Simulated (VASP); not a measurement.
# HoSiI4 (P2/m) in VASP: notebook

The runs below take HoSiI4 through single point, with PBE.

All numbers are computed with VASP 6.6.1; they aren't measurements. Logs are shortened: lines on timing, memory, paths and dates and some standing lists are left out, and cuts for length are marked.

### 1 The cell of the first run

Symmetry: P2/m, No. 10, monoclinic system. Conventional cell: a = 7.998 Å, b = 4.298 Å, c = 8.257 Å, α = 90.00°, β = 112.26°, γ = 90.00°. Ho (site symmetry 2/m) has 6 I at 3.02 to 3.06 Å within 4.0 Å. Within 3.9 Å of Si (site symmetry 2/m) lie 4 I at 2.95 Å. Within 4.0 Å of I (site symmetry m) lie 2 Ho at 3.02 Å. I (site symmetry m) has 2 Si at 2.95 Å and 1 Ho at 3.06 Å and 7 I at 4.04 to 4.35 Å within 4.4 Å.

The cell was generated, and may not be a known phase.

### 2 Single point, PBE

File INCAR:

```
SYSTEM = HoSiI4
  PREC = Accurate
  ENCUT = 500
  EDIFF = 1E-6
  ISMEAR = 0
  SIGMA = 0.1
  LREAL = .False.
  LASPH = .True.
  NELM = 200
  ALGO = Normal
  ISIF = 2
  LWAVE = .False.
  LCHARG = .True.
  GGA = PE
  LELF = .True.
  LVHAR = .True.
  NBANDS = 30
  GGA_COMPAT = .False.
  LMAXMIX = 6
```

File KPOINTS:

```
Automatic mesh
0
Gamma
  2 4 4
  0 0 0
```

File POSCAR:

```
HoSiI4
1.0
    8.1958905068      0.0000000000     -0.9996349855
    0.0000000000      4.2983342414      0.0000000000
   -2.1118465788      0.0000000000      7.7138822077
Ho Si I
1 1 4
Direct
    0.5000000000      0.5000000000      0.5000000000
    0.0000000000      0.0000000000      1.0000000000
    0.2808574435      0.0000000000      0.5778877155
    0.7354918213      0.5000000000      0.9017894452
    0.2645081787      0.5000000000      0.0982105548
    0.7191425565      1.0000000000      0.4221122845
```

Potentials or basis: VASP PAW PBE potentials, release 64 (Ho_3, Si, I), 4f in core.

Command:

```sh
cat potpaw_PBE.64/Ho_3/POTCAR potpaw_PBE.64/Si/POTCAR potpaw_PBE.64/I/POTCAR > POTCAR
mpirun -np 1 vasp_std > vasp.out
```

OUTCAR:

```text
SYSTEM = HoSiI4
   PREC = Accurate
   ENCUT = 500
   EDIFF = 1E-6
   ISMEAR = 0
   LREAL = .False.
   LASPH = .True.
   NELM = 200
   ISIF = 2
   GGA = PE

 ion  position               nearest neighbor table
   1  0.500  0.500  0.500-   3 3.02   6 3.02   3 3.02   6 3.02   5 3.06   4 3.06
   2  0.000  0.000  0.000-   4 2.95   5 2.95   4 2.95   5 2.95
   3  0.281  0.000  0.578-   1 3.02   1 3.02
   4  0.735  0.500  0.902-   2 2.95   2 2.95   1 3.06
   5  0.265  0.500  0.098-   2 2.95   2 2.95   1 3.06
   6  0.719  0.000  0.422-   1 3.02   1 3.02

  LATTYP: Found a simple monoclinic cell.
 ALAT       =     7.9977418492
 B/A-ratio  =     0.5374434837
 C/A-ratio  =     1.0323697951
 COS(beta)  =    -0.3788864650

  Lattice vectors:

 A1 = (  -2.1118465788,   0.0000000000,   7.7138822077)
 A2 = (   0.0000000000,  -4.2983342414,   0.0000000000)
 A3 = (   8.1958905068,   0.0000000000,  -0.9996349855)

Analysis of symmetry for initial positions (statically):
=====================================================================
 Subroutine PRICEL returns:
 Original cell was already a primitive cell.

 Routine SETGRP: Setting up the symmetry group for a
 simple monoclinic supercell.

 Subroutine GETGRP returns: Found  4 space group operations
 (whereof  4 operations were pure point group operations)
 out of a pool of  4 trial point group operations.

The static configuration has the point symmetry C_2h.

Analysis of symmetry for dynamics (positions and initial velocities):
=====================================================================
 Subroutine PRICEL returns:
 Original cell was already a primitive cell.

 Routine SETGRP: Setting up the symmetry group for a
 simple monoclinic supercell.

 Subroutine GETGRP returns: Found  4 space group operations
 (whereof  4 operations were pure point group operations)
 out of a pool of  4 trial point group operations.

The dynamic configuration has the point symmetry C_2h.

 Subroutine INISYM returns: Found  4 space group operations
 (whereof  4 operations are pure point group operations),
 and found     1 'primitive' translations

----------------------------------------------------------------------------------------

                                     Primitive cell

  volume of cell :     262.6758

  direct lattice vectors                    reciprocal lattice vectors
     8.195890507  0.000000000 -0.999634985     0.126227273  0.000000000  0.034557519
     0.000000000  4.298334241  0.000000000     0.000000000  0.232648264  0.000000000
    -2.111846579  0.000000000  7.713882208     0.016357678  0.000000000  0.134114688

  length of vectors
     8.256627114  4.298334241  7.997741849     0.130872253  0.232648264  0.135108561

  position of ions in fractional coordinates (direct lattice)
     0.500000000  0.500000000  0.500000000
     0.000000000  0.000000000  0.000000000
     0.280857443  0.000000000  0.577887715
     0.735491821  0.500000000  0.901789445
     0.264508179  0.500000000  0.098210555
     0.719142557  0.000000000  0.422112285

  ion indices of the primitive-cell ions
   primitive index   ion index
                 1           1
                 2           2
                 3           3
                 4           4
                 5           5
                 6           6

----------------------------------------------------------------------------------------

 KPOINTS: Automatic mesh

Automatic generation of k-mesh.
 Grid dimensions read from file:
 generate k-points for:    2    4    4

 Generating k-lattice:

  Cartesian coordinates                     Fractional coordinates (reciprocal lattice)
     0.063113636  0.000000000  0.017278760     0.500000000  0.000000000  0.000000000
     0.000000000  0.058162066  0.000000000     0.000000000  0.250000000  0.000000000
     0.004089419  0.000000000  0.033528672     0.000000000  0.000000000  0.250000000

  Length of vectors
     0.065436126  0.058162066  0.033777140

  Shift w.r.t. Gamma in fractional coordinates (k-lattice)
     0.000000000  0.000000000  0.000000000

 Subroutine IBZKPT returns following result:
 ===========================================

 Found     18 irreducible k-points:

 Following reciprocal coordinates:
            Coordinates               Weight
  0.000000  0.000000  0.000000      1.000000
  0.500000  0.000000  0.000000      1.000000
  0.000000  0.250000  0.000000      2.000000
  0.500000  0.250000  0.000000      2.000000
  0.000000  0.500000  0.000000      1.000000
  0.500000  0.500000  0.000000      1.000000
[... 10 lines left out ...]
  0.000000  0.500000  0.500000      1.000000
  0.500000  0.500000  0.500000      1.000000
   k-points           NKPTS =     18   k-points in BZ     NKDIM =     18   number of bands    NBANDS=     30
   number of dos      NEDOS =    301   number of ions     NIONS =      6
   total plane-waves  NPLWV = 115200
   dimension x,y,z NGX =    60 NGY =   32 NGZ =   60
   dimension x,y,z NGXF=   120 NGYF=   64 NGZF=  120
   ions per type =               1   1   4
   NGX,Y,Z   is equivalent  to a cutoff of  12.08, 12.38, 12.47 a.u.
   NGXF,Y,Z  is equivalent  to a cutoff of  24.16, 24.75, 24.94 a.u.
 SYSTEM =  HoSiI4
   PREC   = accura    normal or accurate (medium, high low for compatibility)
   ISTART =      0    job   : 0-new  1-cont  2-samecut
   ICHARG =      2    charge: 1-file 2-atom 10-const
   ISPIN  =      1    spin polarized calculation?
   LNONCOLLINEAR =      F non collinear calculations
   LSORBIT =      F    spin-orbit coupling
   LASPH  =      T    aspherical Exc in radial PAW
   ENCUT  =  500.0 eV  36.75 Ry    6.06 a.u.  15.05  7.84 14.58*2*pi/ulx,y,z
   NELM   =    200;   NELMIN=  2; NELMDL= -5     # of ELM steps
   EDIFF  = 0.1E-05   stopping-criterion for ELM
   LREAL  =      F    real-space projection
   EDIFFG = 0.1E-04   stopping-criterion for IOM
   NSW    =      0    number of steps for IOM
   IBRION =     -1    ionic relax: 0-MD 1-quasi-New 2-CG
   NFREE  =      0    steps in history (QN), initial steepest desc. (CG)
   ISIF   =      2    stress and relaxation
   ISYM   =      2    0-nonsym 1-usesym 2-fastsym
   POTIM  = 0.5000    time-step for ionic-motion
   TEBEG  =    0.0;   TEEND  =   0.0 temperature during run
   PSTRESS=    0.0 pullay stress
   NELECT =      41.0000    total number of electrons
   NUPDOWN=      -1.0000    fix difference up-down
   EMIN   =  10.00;   EMAX   =-10.00  energy-range for DOS
   EFERMI =   0.00;   METHOD = LEGACY
   ISMEAR =     0;   SIGMA  =   0.10  broadening in eV -4-tet -1-fermi 0-gaus
   EFERMI_NEDOS =   21; number of points for ismear=-14 and -15
   IALGO  =     38    algorithm
   IMIX   =      4    mixing-type and parameters
     AMIX     =   0.40;   BMIX     =  1.00
     AMIX_MAG =   1.60;   BMIX_MAG =  1.00
  volume/ion in A,a.u.               =      43.78       295.44
  Fermi-wavevector in a.u.,A,eV,Ry     =   0.881447  1.665693 10.571026  0.776949
  Thomas-Fermi vector in A             =   2.001944
   LORBIT       =      0    0 simple, 1 ext, 2 COOP (PROOUT), +10 PAW based schemes
   GGA     = PE    functional components
   LHFCALC =     F    Hartree Fock is set to
   AEXX    =    0.0000 exact exchange contribution
   IVDW    =     0    specifies the selected vdW correction
   LEPSILON=     F    determine dielectric tensor
   LRPA    =     F    only Hartree local field effects (RPA)
 non-spin polarized calculation
 Gauss-broadening in eV      SIGMA  =   0.10
  energy-cutoff  :      500.00
  volume of cell :      262.68
 maximum number of plane-waves:      6704
   NGX = 31   NGY = 15   NGZ = 29

 number of electron      41.0000002 magnetization

 Free energy of the ion-electron system (eV)
  ---------------------------------------------------
  ext. energy  EPLUGINS =         0.00000000
  ---------------------------------------------------
  free energy    TOTEN  =       -19.70043194 eV

  energy without entropy =      -19.67007007  energy(sigma->0) =      -19.68525101

 E-fermi :   3.2521     XC(G=0):  -7.5430

 val. band max:        3.2491061262   @ k =   0.5000   0.2500   0.2500
 cond. band min:       3.3008403784   @ k =   0.5000   0.0000   0.2500
 fundamental gap:      0.0517342522
 Fermi energy:         3.2520821789

 k-point     1 :       0.0000    0.0000    0.0000
  band No.  band energies     occupation
      1     -22.6613      2.00000
      2     -22.6458      2.00000
      3     -22.6111      2.00000
      4     -10.9336      2.00000
      5     -10.4983      2.00000
      6     -10.4514      2.00000
[... 22 lines left out ...]
     29       6.1932      0.00000
     30       6.8724      0.00000

 k-point     2 :       0.5000    0.0000    0.0000
  band No.  band energies     occupation
      1     -22.6613      2.00000
      2     -22.6458      2.00000
      3     -22.6111      2.00000
      4     -10.7543      2.00000
      5     -10.7328      2.00000
      6     -10.3598      2.00000
[... 22 lines left out ...]
     29       6.4729      0.00000
     30       6.6882      0.00000

 k-point     3 :       0.0000    0.2500    0.0000
  band No.  band energies     occupation
      1     -22.6544      2.00000
      2     -22.6427      2.00000
      3     -22.6420      2.00000
      4     -10.7567      2.00000
      5     -10.3764      2.00000
      6     -10.3559      2.00000
[... 22 lines left out ...]
     29       6.8808      0.00000
     30       7.4773      0.00000

 k-point     4 :       0.5000    0.2500    0.0000
  band No.  band energies     occupation
      1     -22.6544      2.00000
      2     -22.6427      2.00000
      3     -22.6420      2.00000
      4     -10.6127      2.00000
      5     -10.5607      2.00000
      6     -10.3211      2.00000
[... 418 lines left out ...]
     29       7.2364      0.00000
     30       7.7126      0.00000

 k-point    17 :       0.0000    0.5000    0.5000
  band No.  band energies     occupation
      1     -22.6726      2.00000
      2     -22.6487      2.00000
      3     -22.6383      2.00000
      4     -10.4771      2.00000
      5     -10.3318      2.00000
      6     -10.2792      2.00000
[... 22 lines left out ...]
     29       6.9431      0.00000
     30       7.1806      0.00000

 k-point    18 :       0.5000    0.5000    0.5000
  band No.  band energies     occupation
      1     -22.6726      2.00000
      2     -22.6487      2.00000
      3     -22.6383      2.00000
      4     -10.5258      2.00000
      5     -10.3318      2.00000
      6     -10.2787      2.00000
[... 22 lines left out ...]
     29       6.9298      0.00000
     30       7.0850      0.00000

------------------------ aborting loop because EDIFF is reached ----------------------------------------

  FORCE on cell =-STRESS in cart. coord.  units (eV):
  Direction    XX          YY          ZZ          XY          YZ          ZX
  --------------------------------------------------------------------------------------
  -------------------------------------------------------------------------------------
  Total        0.3661810      0.0975219      0.0740598      0.0000000      0.0000000     -0.0294152
  in kB        2.2335026      0.5948299      0.4517242      0.0000000      0.0000000     -0.1794166
  external PRESSURE =       1.0933523 kB  Pullay stress =       0.0000000 kB

 VOLUME and BASIS-vectors are now :
 -----------------------------------------------------------------------------
  energy-cutoff  :      500.00
  volume of cell :      262.68
      direct lattice vectors                 reciprocal lattice vectors
     8.195890507  0.000000000 -0.999634985     0.126227273  0.000000000  0.034557519
     0.000000000  4.298334241  0.000000000     0.000000000  0.232648264  0.000000000
    -2.111846579  0.000000000  7.713882208     0.016357678  0.000000000  0.134114688

 POSITION                                       TOTAL-FORCE (eV/Angst)
 -----------------------------------------------------------------------------------
      3.04202      2.14917      3.35712         0.000000     -0.000000      0.000000
      0.00000      0.00000      0.00000         0.000000     -0.000000      0.000000
      1.08147      0.00000      4.17700        -0.020951     -0.000000      0.018805
      4.12357      2.14917      6.22107        -0.002261      0.000000      0.005697
      1.96047      2.14917      0.49317         0.002261     -0.000000     -0.005697
      5.00258      0.00000      2.53724         0.020951     -0.000000     -0.018805
 -----------------------------------------------------------------------------------
    total drift:                                0.000000      0.000000     -0.000000

  FREE ENERGIE OF THE ION-ELECTRON SYSTEM (eV)
  ---------------------------------------------------
  free  energy   TOTEN  =       -19.7004319434 eV

  energy  without entropy=      -19.6700700738  energy(sigma->0) =      -19.68525101
```

Wall time 6.4 min (1 thread of AMD EPYC, shared host); peak memory 0.37 GiB.

Results:

```
Free energy            : -19.7004 eV
Pressure               : 0.1 GPa
Largest force          : 0.028 eV/Å
Band gap on the k mesh : zero (an odd number of electrons rules out a gap without spin polarisation)
```

Forces in eV/Å, atoms in the order of the input:
```
Ho   0.000  0.000  0.000
Si   0.000  0.000  0.000
I   -0.021  0.000  0.019
I   -0.002  0.000  0.006
I    0.002  0.000 -0.006
I    0.021  0.000 -0.019
```

Stress tensor (GPa, compression positive):
```
 0.22  0.00 -0.02
 0.00  0.06  0.00
-0.02  0.00  0.05
```

Caveat: the k points lie up to 0.38 Å⁻¹ apart, too coarse for converged energies and pressures of a metal; spin-orbit coupling is left out, which moves the levels of the heavy elements; the 4f electrons are frozen in the core, so they carry no moment and show no levels; an odd number of electrons without spin polarisation forces a metal; a magnetic or distorted state may lie lower; the run has no spin polarisation. Spin polarisation is off, so any magnetic state and its effect on volume and gap are missing.

### 3 Single point, PBE

This run uses another cell than the first one, of 45.10 Å³/atom.

File INCAR:

```
SYSTEM = HoSiI4
PREC = Accurate
ENCUT = 500
EDIFF = 1E-6
ISMEAR = 0
SIGMA = 0.1
LREAL = .False.
LASPH = .True.
NELM = 200
ALGO = Normal
ISIF = 2
LWAVE = .False.
LCHARG = .False.
GGA = PE
NBANDS = 30
GGA_COMPAT = .False.
LMAXMIX = 6
```

File KPOINTS:

```
Automatic mesh
0
Gamma
  4 8 4
  0 0 0
```

File POSCAR:

```
HoSiI4
1.0
    8.5800019289      0.0000000000     -1.2838101103
    0.0000000000      4.2968755660      0.0000000000
   -2.4787330606      0.0000000000      7.7101972606
Ho Si I
1 1 4
Direct
    0.5000000000      0.5000000000      0.5000000000
    0.0000000000      0.0000000000      1.0000000000
    0.2899719690      0.0000000000      0.5691593148
    0.7418686362      0.5000000000      0.9129662788
    0.2581313638      0.5000000000      0.0870337212
    0.7100280310      1.0000000000      0.4308406852
```

Potentials or basis: VASP PAW PBE potentials, release 64 (Ho_3, Si, I), 4f in core.

Command:

```sh
cat potpaw_PBE.64/Ho_3/POTCAR potpaw_PBE.64/Si/POTCAR potpaw_PBE.64/I/POTCAR > POTCAR
mpirun -np 1 vasp_std > vasp.out
```

It took 7.4 min on 1 thread of Intel Xeon Platinum 8259CL at 2.50GHz (Skylake/Cascade Lake), shared host; peak memory 0.58 GiB.

The run converged. Its results:

- Free energy: -19.7117 eV
- Pressure: 0.1 GPa
- Largest force: 0.021 eV/Å
- Band gap on the k mesh: zero (an odd number of electrons rules out a gap without spin polarisation)

Forces on the atoms (eV/Å):
```
Ho   0.000  0.000  0.000
Si   0.000  0.000  0.000
I   -0.021  0.000  0.001
I    0.011  0.000  0.009
I   -0.011  0.000 -0.009
I    0.021  0.000 -0.001
```

Levels at points of the mesh, in eV from the Fermi level:
| k point | band 19 | band 20 | band 21 | band 22 | band 23 | band 24 |
| --- | --- | --- | --- | --- | --- | --- |
| (0.00, 0.00, 0.00) | -2.86 | -2.37 | 0.07 | 0.23 | 0.97 | 1.33 |
| (0.50, 0.00, 0.00) | -2.78 | -2.18 | -0.07 | 0.16 | 0.77 | 0.78 |
| (0.00, 0.50, 0.00) | -2.97 | -2.26 | -0.04 | 0.43 | 0.74 | 1.84 |
| (0.50, 0.50, 0.00) | -3.25 | -2.34 | -0.07 | 0.90 | 1.21 | 1.92 |
| (0.00, 0.00, 0.50) | -2.85 | -2.17 | -0.02 | 0.12 | 0.77 | 0.78 |
| (0.50, 0.00, 0.50) | -3.01 | -2.34 | 0.13 | 0.23 | 0.96 | 1.34 |
| (0.00, 0.50, 0.50) | -3.20 | -2.22 | -0.19 | 0.80 | 0.96 | 1.89 |
| (0.50, 0.50, 0.50) | -3.10 | -2.22 | -0.15 | 0.37 | 0.68 | 1.93 |

Caveat: spin-orbit coupling is left out, which moves the levels of the heavy elements; the 4f electrons are frozen in the core, so they carry no moment and show no levels; an odd number of electrons without spin polarisation forces a metal; a magnetic or distorted state may lie lower; the run has no spin polarisation.

(Continued in part 2 of 2.)

The gap in the log of VASP goes by the Fermi energy; the results here count the filled bands.